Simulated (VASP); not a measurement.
A run of VASP 6.6.1:

File INCAR:

```
PREC     = Accurate       # precision mode
ENCUT    = 400            # plane-wave cutoff, eV
EDIFF    = 1E-6           # SCF threshold, eV
ISMEAR   = 0              # smearing method
SIGMA    = 0.1            # smearing width, eV
LREAL    = F              # projectors in reciprocal space
LASPH    = T              # aspherical terms in the spheres
NELM     = 120            # most SCF steps
ALGO     = Normal         # electronic algorithm
ISIF     = 2              # what is computed and relaxed
LWAVE    = F              # write WAVECAR
LCHARG   = T              # write CHGCAR
LDIPOL   = T            
IDIPOL   = 3            
DIPOL    = 0.5 0.5 0.500
GGA      = PE             # functional
LELF     = T              # ELF
LVHAR    = T            
LVACPOTAV= T            
EFIELD   = -1.5         
NBANDS   = 29             # bands
GGA_COMPAT= F            
NELMDL   = -8
```

Contents of KPOINTS:

```
regular mesh
0
Gamma
  9 9 1
```

POSCAR

```
Al3Pt
1.0
    4.2047455724      0.0000000000      0.0000000000
   -2.1023727862      3.6414164821      0.0000000000
    0.0000000000      0.0000000000     23.5829009588
Al Pt
6 2
Direct
    0.6666666667      0.3333333333      0.3180270321
    0.0000000000      0.0000000000      0.3908162193
    0.3333333333      0.6666666667      0.4636054064
    0.6666666667      0.3333333333      0.5363945936
    0.0000000000      0.0000000000      0.6091837807
    0.3333333333      0.6666666667      0.6819729679
    0.6666666667      0.3333333333      0.4272108128
    0.3333333333      0.6666666667      0.5727891872
```

Potentials or basis: VASP PAW PBE potentials, release 64 (Al, Pt).

Run with:

```bash
$ cat potpaw_PBE.64/Al/POTCAR potpaw_PBE.64/Pt/POTCAR > POTCAR
$ mpirun -np 1 vasp_std > vasp.out
```

Hardware: 1 thread of Intel(R) Xeon(R) Processor (Emerald Rapids) (shared host).

Q: Estimate the wall time of this run.

A: It took 12 min on 1 thread of Intel(R) Xeon(R) Processor (Emerald Rapids) (shared host), peak memory 0.38 GiB. Counts: scf iterations 60, k points 12.
